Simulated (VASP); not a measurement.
Set up this calculation in VASP 6.6.1, as the native input.

| Quantity | Value |
| --- | --- |
| Task | G0W0 quasiparticle levels |
| Functional | PBEsol |
| Potentials or basis | VASP PAW PBE potentials, release 64 (Pb_d_GW, S_GW) |
| Cutoff | 500 eV |
| k mesh | 4 × 4 × 4 |
| Occupations | gaussian, width 0.01 eV |
| Spin | no spin polarisation |
| Dipole correction | no |
| GW scheme | G0W0 |
| GW iterations | 1 |
| Cutoff of the response function | 100 |
| Frequency points | 48 |
| Empty bands | 118 |
| Further INCAR settings | ALGO = EVGW0; EDIFF = 1e-08; NBANDS = 129 |

Crystal: PbS (gw).

```
Pb S
1.0
    -0.02615    2.95525    2.98140
     2.95525   -0.02615    2.98140
     2.92910    2.92910    0.00000
Pb S
1 1
Direct
  0.00000 0.00000 0.00000
  0.50000 0.50000 0.50000
```

One way to write it, as run:

POSCAR

```
PbS
1.0
   -0.0261534968      2.9552510978      2.9814045946
    2.9552510978     -0.0261534968      2.9814045946
    2.9290976010      2.9290976010      0.0000000000
Pb S
1 1
Direct
    0.0000000000      0.0000000000      0.0000000000
    0.5000000000      0.5000000000      0.5000000000
```

INCAR.step1

```
  ALGO = Normal
  EDIFF = 1E-8
  ENCUT = 500
  GGA = PS
  ISMEAR = 0
  LASPH = T
  LCHARG = F
  LREAL = F
  LWAVE = T
  NELM = 80
  PREC = Accurate
  SIGMA = 0.01
```

INCAR.step2

```
  ALGO = Exact
  EDIFF = 1E-8
  ENCUT = 500
  GGA = PS
  ISMEAR = 0
  ISTART = 1
  LASPH = T
  LCHARG = F
  LOPTICS = T
  LREAL = F
  LWAVE = T
  NBANDS = 129
  NELM = 1
  PREC = Accurate
  SIGMA = 0.01
```

INCAR.step3

```
  ALGO = EVGW0
  EDIFF = 1E-8
  ENCUT = 500
  ENCUTGW = 100.0
  GGA = PS
  ISMEAR = 0
  ISTART = 1
  LASPH = T
  LCHARG = F
  LREAL = F
  LWAVE = F
  NBANDS = 129
  NBANDSGW = 19
  NELMGW = 1
  NOMEGA = 48
  PREC = Accurate
  PRECFOCK = Fast
  SIGMA = 0.01
```

KPOINTS

```
k-points
0
Gamma
  4 4 4
```

Potentials or basis: VASP PAW PBE potentials, release 64 (Pb_d_GW, S_GW).

The run is started by

```bash
$ cat potpaw_PBE.64/Pb_d_GW/POTCAR potpaw_PBE.64/S_GW/POTCAR > POTCAR
$ cp INCAR.step1 INCAR
$ mpirun -np 1 vasp_std > vasp.out
$ cp INCAR.step2 INCAR
$ mpirun -np 1 vasp_std > vasp.out
$ cp INCAR.step3 INCAR
$ mpirun -np 1 vasp_std > vasp.out
```

It gave:

| Item | Value |
| --- | --- |
| Band gap on the k mesh, mean-field level | 0.16 eV, indirect (least direct gap 0.24 eV) |
| Quasiparticle gap | 1.13 eV |
| Least direct quasiparticle gap | 1.22 eV |

Caveat: the k points lie up to 0.46 Å⁻¹ apart; bands, screening cutoff and mesh are small and nothing is extrapolated, so the quasiparticle values aren't converged; spin-orbit coupling is left out, which moves the levels of the heavy elements.

Run time: 26 min on 1 thread of Intel Xeon 8259CL (shared host), peak memory 0.8 GiB.
